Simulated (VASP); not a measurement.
The system is AlSiN.

```
Al Si N
1.0
     3.34245    0.00000    0.00000
     0.00000    3.36544    0.00000
     0.00000    0.00000    3.39121
Al Si N
1 1 1
Direct
  0.50000 0.50000 0.00000
  0.00000 0.00000 0.00000
  0.50000 0.50000 0.50000
```

The cell was generated, and may not be a known phase.

- Program: VASP 6.6.1
- Task: relaxation of cell and atoms
- Functional: PBE
- Potentials or basis: VASP PAW PBE potentials, release 64 (Al, Si, N_h)
- Cutoff: 1330 eV
- k mesh: 6 × 6 × 6
- Occupations: gaussian, width 0.1 eV
- Spin: no spin polarisation

At the start: pressure 32.7 GPa; volume 12.72 Å³/atom.

Problem. How do energy, volume and symmetry change on relaxing?

Solution. Over 8 steps the energy falls by 284.4 meV/atom and the volume is 16.41 Å³/atom (+29.1 %); space group P4/mmm (No. 123, to 0.1 Å) before and after.

Step by step:
```csv
step,energy change (eV),largest force (eV/Å),pressure (GPa),volume (Å³)
1,0.0000,0.0000,32.74,38.15
2,-0.3447,0.0000,-10.69,54.34
3,-0.7139,0.0000,1.10,46.37
4,-0.8521,0.0000,0.34,48.79
5,-0.8529,0.0000,0.37,49.00
6,-0.8529,0.0000,0.38,49.05
7,-0.8530,0.0000,-0.29,49.39
8,-0.8531,0.0000,-0.01,49.24
```

Final structure:
```
Al Si N
1.0
     3.70666    0.00000    0.00000
     0.00000    3.73410    0.00000
     0.00000    0.00000    3.55788
Al Si N
1 1 1
Direct
  0.50000 0.50000 0.00000
  0.00000 0.00000 0.00000
  0.50000 0.50000 0.50000
```

Caveat: the volume moved by over 15 % at a fixed basis, so the end points are rough.

Timing: the PBE cell relaxation behind this (3 atoms in its input) took 5.3 min on one MPI rank of Intel Xeon Platinum 8488C (Sapphire Rapids). The command was `mpirun -np 1 vasp_std > vasp.out`. The host was shared with other jobs, which can slow a run.
